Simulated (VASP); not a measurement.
# CoSi (P2_13) in VASP: single point with r2SCAN

Aim: the single point of CoSi with r2SCAN.

Program: VASP 6.6.1. These are calculated values, not measurements. Logs are shortened: lines on timing, memory, paths and dates and some standing lists are left out, and cuts for length are marked.

### Step 1. The cell of the first run

Symmetry: P2_13, No. 198, cubic system. The conventional cell has a = 4.383 Å, b = 4.383 Å, c = 4.383 Å, α = 90.00°, β = 90.00°, γ = 90.00°. Within 3.0 Å of Co (site symmetry 3) lie 7 Si at 2.29 to 2.40 Å and 6 Co at 2.70 Å. Si (site symmetry 3) has 7 Co at 2.29 to 2.40 Å and 6 Si at 2.71 Å within 3.0 Å.

### Step 2. Single point, r2SCAN

Contents of POSCAR:

```
CoSi
1.0
    4.3826459044      0.0000000000      0.0000000000
    0.0000000000      4.3826459044      0.0000000000
    0.0000000000      0.0000000000      4.3826459044
Co Si
4 4
Direct
    0.8543145105      0.6456854895      0.3543145105
    0.6456854895      0.3543145105      0.8543145105
    0.3543145105      0.8543145105      0.6456854895
    0.1456854895      0.1456854895      0.1456854895
    0.1563853076      0.3436146924      0.6563853076
    0.3436146924      0.6563853076      0.1563853076
    0.6563853076      0.1563853076      0.3436146924
    0.8436146924      0.8436146924      0.8436146924
```

Contents of INCAR.step1:

```
ALGO     = Normal         # electronic algorithm
EDIFF    = 1E-5           # SCF threshold, eV
ENCUT    = 660            # plane-wave cutoff, eV
GGA      = PE             # functional
GGA_COMPAT= False        
ISMEAR   = 0              # smearing method
LASPH    = True           # aspherical terms in the spheres
LCHARG   = False          # write CHGCAR
LREAL    = False          # projectors in reciprocal space
LWAVE    = True           # write WAVECAR
NBANDS   = 36             # bands
NELM     = 120            # most SCF steps
PREC     = Accurate       # precision mode
SIGMA    = 0.1            # smearing width, eV
```

Contents of INCAR.step2:

```
ALGO     = Normal         # electronic algorithm
EDIFF    = 1E-6           # SCF threshold, eV
ENCUT    = 660            # plane-wave cutoff, eV
GGA_COMPAT= False        
ISIF     = 2              # what is computed and relaxed
ISMEAR   = 0              # smearing method
ISTART   = 1            
LASPH    = True           # aspherical terms in the spheres
LCHARG   = True           # write CHGCAR
LELF     = True           # ELF
LMIXTAU  = True         
LREAL    = False          # projectors in reciprocal space
LVHAR    = True         
LWAVE    = False          # write WAVECAR
METAGGA  = R2SCAN         # meta-GGA
NBANDS   = 36             # bands
NELM     = 120            # most SCF steps
PREC     = Accurate       # precision mode
SIGMA    = 0.1            # smearing width, eV
```

Contents of KPOINTS:

```
k-points
0
Gamma
  8 8 8
```

Potentials or basis: VASP PAW PBE potentials, release 64 (Co, Si).

The run is started by

```console
> cat potpaw_PBE.64/Co/POTCAR potpaw_PBE.64/Si/POTCAR > POTCAR
> cp INCAR.step1 INCAR
> mpirun -np 1 vasp_std > vasp.out
> cp INCAR.step2 INCAR
> mpirun -np 1 vasp_std > vasp.out
```

OUTCAR:

```text
EDIFF = 1E-6
   ENCUT = 660
   ISIF = 2
   ISMEAR = 0
   ISTART = 1
   LASPH = True
   LREAL = False
   METAGGA = R2SCAN
   NELM = 120
   PREC = Accurate

 ion  position               nearest neighbor table
   1  0.854  0.646  0.354-   5 2.29   6 2.31   7 2.31   8 2.31   7 2.40   8 2.40   6 2.40   2 2.70
                             2 2.70   3 2.70   4 2.70   3 2.70   4 2.70
   2  0.646  0.354  0.854-   6 2.29   5 2.31   7 2.31   8 2.31   5 2.40   7 2.40   8 2.40   1 2.70
                             1 2.70   3 2.70   3 2.70   4 2.70   4 2.70
   3  0.354  0.854  0.646-   7 2.29   6 2.31   5 2.31   8 2.31   6 2.40   5 2.40   8 2.40   1 2.70
                             4 2.70   2 2.70   2 2.70   1 2.70   4 2.70
   4  0.146  0.146  0.146-   8 2.29   6 2.31   7 2.31   5 2.31   6 2.40   5 2.40   7 2.40   2 2.70
                             3 2.70   1 2.70   3 2.70   1 2.70   2 2.70
   5  0.156  0.344  0.656-   1 2.29   2 2.31   3 2.31   4 2.31   3 2.40   4 2.40   2 2.40   8 2.71
                             6 2.71   6 2.71   8 2.71   7 2.71   7 2.71
   6  0.344  0.656  0.156-   2 2.29   1 2.31   3 2.31   4 2.31   1 2.40   3 2.40   4 2.40   8 2.71
                             5 2.71   5 2.71   7 2.71   7 2.71   8 2.71
   7  0.656  0.156  0.344-   3 2.29   2 2.31   1 2.31   4 2.31   2 2.40   1 2.40   4 2.40   8 2.71
                             8 2.71   5 2.71   6 2.71   6 2.71   5 2.71
   8  0.844  0.844  0.844-   4 2.29   2 2.31   3 2.31   1 2.31   2 2.40   1 2.40   3 2.40   5 2.71
                             6 2.71   7 2.71   7 2.71   5 2.71   6 2.71

  LATTYP: Found a simple cubic cell.
 ALAT       =     4.3826459044

  Lattice vectors:

 A1 = (   4.3826459044,   0.0000000000,   0.0000000000)
 A2 = (   0.0000000000,   4.3826459044,   0.0000000000)
 A3 = (   0.0000000000,   0.0000000000,   4.3826459044)

Analysis of symmetry for initial positions (statically):
=====================================================================
 Subroutine PRICEL returns:
 Original cell was already a primitive cell.

 Routine SETGRP: Setting up the symmetry group for a
 simple cubic supercell.

 Subroutine GETGRP returns: Found 12 space group operations
 (whereof  3 operations were pure point group operations)
 out of a pool of 48 trial point group operations.

The static configuration has the point symmetry C_3 .
 The point group associated with its full space group is T   .

Analysis of symmetry for dynamics (positions and initial velocities):
=====================================================================
 Subroutine PRICEL returns:
 Original cell was already a primitive cell.

 Routine SETGRP: Setting up the symmetry group for a
 simple cubic supercell.

 Subroutine GETGRP returns: Found 12 space group operations
 (whereof  3 operations were pure point group operations)
 out of a pool of 48 trial point group operations.

The dynamic configuration has the point symmetry C_3 .
 The point group associated with its full space group is T   .

 Subroutine INISYM returns: Found 12 space group operations
 (whereof  3 operations are pure point group operations),
 and found     1 'primitive' translations

----------------------------------------------------------------------------------------

                                     Primitive cell

  volume of cell :      84.1800

  direct lattice vectors                    reciprocal lattice vectors
     4.382645904  0.000000000  0.000000000     0.228172666  0.000000000  0.000000000
     0.000000000  4.382645904  0.000000000     0.000000000  0.228172666  0.000000000
     0.000000000  0.000000000  4.382645904     0.000000000  0.000000000  0.228172666

  length of vectors
     4.382645904  4.382645904  4.382645904     0.228172666  0.228172666  0.228172666

  position of ions in fractional coordinates (direct lattice)
     0.854314510  0.645685490  0.354314510
     0.645685490  0.354314510  0.854314510
     0.354314510  0.854314510  0.645685490
     0.145685490  0.145685490  0.145685490
     0.156385308  0.343614692  0.656385308
     0.343614692  0.656385308  0.156385308
     0.656385308  0.156385308  0.343614692
     0.843614692  0.843614692  0.843614692

  ion indices of the primitive-cell ions
   primitive index   ion index
                 1           1
                 2           2
                 3           3
                 4           4
                 5           5
                 6           6
                 7           7
                 8           8

----------------------------------------------------------------------------------------

 KPOINTS: k-points

Automatic generation of k-mesh.
 Grid dimensions read from file:
 generate k-points for:    8    8    8

 Generating k-lattice:

  Cartesian coordinates                     Fractional coordinates (reciprocal lattice)
     0.028521583  0.000000000  0.000000000     0.125000000  0.000000000  0.000000000
     0.000000000  0.028521583  0.000000000     0.000000000  0.125000000  0.000000000
     0.000000000  0.000000000  0.028521583     0.000000000  0.000000000  0.125000000

  Length of vectors
     0.028521583  0.028521583  0.028521583

  Shift w.r.t. Gamma in fractional coordinates (k-lattice)
     0.000000000  0.000000000  0.000000000

 Subroutine IBZKPT returns following result:
 ===========================================

 Found     45 irreducible k-points:

 Following reciprocal coordinates:
            Coordinates               Weight
  0.000000  0.000000  0.000000      1.000000
  0.125000  0.000000  0.000000      6.000000
  0.250000  0.000000  0.000000      6.000000
  0.375000  0.000000  0.000000      6.000000
  0.500000  0.000000  0.000000      3.000000
  0.125000  0.125000  0.000000     12.000000
[... 16 lines left out ...]
  0.250000  0.125000  0.125000     24.000000
  0.375000  0.125000  0.125000     24.000000
 [... further k-points ...]
   k-points           NKPTS =     45   k-points in BZ     NKDIM =     45   number of bands    NBANDS=     36
   number of dos      NEDOS =    301   number of ions     NIONS =      8
   total plane-waves  NPLWV =  64000
   dimension x,y,z NGX =    40 NGY =   40 NGZ =   40
   dimension x,y,z NGXF=    80 NGYF=   80 NGZF=   80
   ions per type =               4   4
   NGX,Y,Z   is equivalent  to a cutoff of  15.17, 15.17, 15.17 a.u.
   NGXF,Y,Z  is equivalent  to a cutoff of  30.35, 30.35, 30.35 a.u.
 SYSTEM =  unknown system
   PREC   = accura    normal or accurate (medium, high low for compatibility)
   ISTART =      1    job   : 0-new  1-cont  2-samecut
   ICHARG =      0    charge: 1-file 2-atom 10-const
   ISPIN  =      1    spin polarized calculation?
   LNONCOLLINEAR =      F non collinear calculations
   LSORBIT =      F    spin-orbit coupling
   LASPH  =      T    aspherical Exc in radial PAW
   ENCUT  =  660.0 eV  48.51 Ry    6.96 a.u.   9.18  9.18  9.18*2*pi/ulx,y,z
   NELM   =    120;   NELMIN=  2; NELMDL=  0     # of ELM steps
   EDIFF  = 0.1E-05   stopping-criterion for ELM
   LREAL  =      F    real-space projection
   EDIFFG = 0.1E-04   stopping-criterion for IOM
   NSW    =      0    number of steps for IOM
   IBRION =     -1    ionic relax: 0-MD 1-quasi-New 2-CG
   NFREE  =      0    steps in history (QN), initial steepest desc. (CG)
   ISIF   =      2    stress and relaxation
   ISYM   =      2    0-nonsym 1-usesym 2-fastsym
   POTIM  = 0.5000    time-step for ionic-motion
   TEBEG  =    0.0;   TEEND  =   0.0 temperature during run
   PSTRESS=    0.0 pullay stress
   NELECT =      52.0000    total number of electrons
   NUPDOWN=      -1.0000    fix difference up-down
   EMIN   =  10.00;   EMAX   =-10.00  energy-range for DOS
   EFERMI =   0.00;   METHOD = LEGACY
   ISMEAR =     0;   SIGMA  =   0.10  broadening in eV -4-tet -1-fermi 0-gaus
   EFERMI_NEDOS =   21; number of points for ismear=-14 and -15
   IALGO  =     38    algorithm
   IMIX   =      4    mixing-type and parameters
     AMIX     =   0.40;   BMIX     =  1.00
     AMIX_MAG =   1.60;   BMIX_MAG =  1.00
  volume/ion in A,a.u.               =      10.52        71.01
  Fermi-wavevector in a.u.,A,eV,Ry     =   1.394246  2.634744 26.448682  1.943923
  Thomas-Fermi vector in A             =   2.517814
   LORBIT       =      0    0 simple, 1 ext, 2 COOP (PROOUT), +10 PAW based schemes
   METAGGA = R2SCAN    functional components
   LHFCALC =     F    Hartree Fock is set to
   AEXX    =    0.0000 exact exchange contribution
   IVDW    =     0    specifies the selected vdW correction
   LEPSILON=     F    determine dielectric tensor
   LRPA    =     F    only Hartree local field effects (RPA)
 non-spin polarized calculation
 Gauss-broadening in eV      SIGMA  =   0.10
  energy-cutoff  :      660.00
  volume of cell :       84.18
 maximum number of plane-waves:      3258
 NGX is ok and might be reduce to    40

 number of electron      51.9999995 magnetization

 Free energy of the ion-electron system (eV)
  ---------------------------------------------------
  ext. energy  EPLUGINS =         0.00000000
  ---------------------------------------------------
  free energy    TOTEN  =       -91.97014346 eV

  energy without entropy =      -91.96444051  energy(sigma->0) =      -91.96729198

 E-fermi :  12.5577     XC(G=0): -14.0914

 val. band max:       12.5568756981   @ k =   0.5000   0.5000   0.3750
 cond. band min:      12.7034027742   @ k =   0.3750   0.3750   0.3750
 fundamental gap:      0.1465270761
 Fermi energy:        12.5576990696

 k-point     1 :       0.0000    0.0000    0.0000
  band No.  band energies     occupation
      1      -2.1765      2.00000
      2       3.7682      2.00000
      3       3.7682      2.00000
      4       3.7682      2.00000
      5       6.5529      2.00000
      6       6.5529      2.00000
[... 28 lines left out ...]
     35      16.3763      0.00000
     36      17.7863      0.00000
[... 866 lines left out ...]
      6       6.4254      2.00000
[... 28 lines left out ...]
     35      17.7671      0.00000
     36      18.7368      0.00000

 [... further k-points ...]

------------------------ aborting loop because EDIFF is reached ----------------------------------------

  FORCE on cell =-STRESS in cart. coord.  units (eV):
  Direction    XX          YY          ZZ          XY          YZ          ZX
  --------------------------------------------------------------------------------------
  -------------------------------------------------------------------------------------
  Total        0.0445908      0.0445908      0.0445908     -0.0000000     -0.0000000      0.0000000
  in kB        0.8486852      0.8486852      0.8486852     -0.0000000     -0.0000000      0.0000000
  external PRESSURE =       0.8486852 kB  Pullay stress =       0.0000000 kB

 VOLUME and BASIS-vectors are now :
 -----------------------------------------------------------------------------
  energy-cutoff  :      660.00
  volume of cell :       84.18
      direct lattice vectors                 reciprocal lattice vectors
     4.382645904  0.000000000  0.000000000     0.228172666  0.000000000  0.000000000
     0.000000000  4.382645904  0.000000000     0.000000000  0.228172666  0.000000000
     0.000000000  0.000000000  4.382645904     0.000000000  0.000000000  0.228172666

 POSITION                                       TOTAL-FORCE (eV/Angst)
 -----------------------------------------------------------------------------------
      3.74416      2.82981      1.55284        -0.003125      0.003125     -0.003125
      2.82981      1.55284      3.74416         0.003125     -0.003125     -0.003125
      1.55284      3.74416      2.82981        -0.003125     -0.003125      0.003125
      0.63849      0.63849      0.63849         0.003125      0.003125      0.003125
      0.68538      1.50594      2.87670        -0.002008      0.002008     -0.002008
      1.50594      2.87670      0.68538         0.002008     -0.002008     -0.002008
      2.87670      0.68538      1.50594        -0.002008     -0.002008      0.002008
      3.69726      3.69726      3.69726         0.002008      0.002008      0.002008
 -----------------------------------------------------------------------------------
    total drift:                               -0.000000     -0.000000      0.000000

  FREE ENERGIE OF THE ION-ELECTRON SYSTEM (eV)
  ---------------------------------------------------
  free  energy   TOTEN  =       -91.9701434558 eV

  energy  without entropy=      -91.9644405090  energy(sigma->0) =      -91.96729198
```

Run time: 21 min. Hardware: 1 thread of AMD EPYC 9755, shared host; peak memory 0.31 GiB.

Results:

```yaml
Free_energy: -91.9701 eV
Pressure: 0.1 GPa
Largest_force: 0.005 eV/Å
Band_gap_on_the_k_mesh: zero (bands 26 and 27 overlap by 0.21 eV)
```

Forces in eV/Å, atoms in the order of the input:
```
Co  -0.003  0.003 -0.003
Co   0.003 -0.003 -0.003
Co  -0.003 -0.003  0.003
Co   0.003  0.003  0.003
Si  -0.002  0.002 -0.002
Si   0.002 -0.002 -0.002
Si  -0.002 -0.002  0.002
Si   0.002  0.002  0.002
```

Caveat: the PAW data sets were made with another functional, which shifts forces and pressure a little. Spin polarisation is off, so any magnetic state and its effect on volume and gap are missing.

The gap in the log of VASP goes by the Fermi energy; the results here count the filled bands.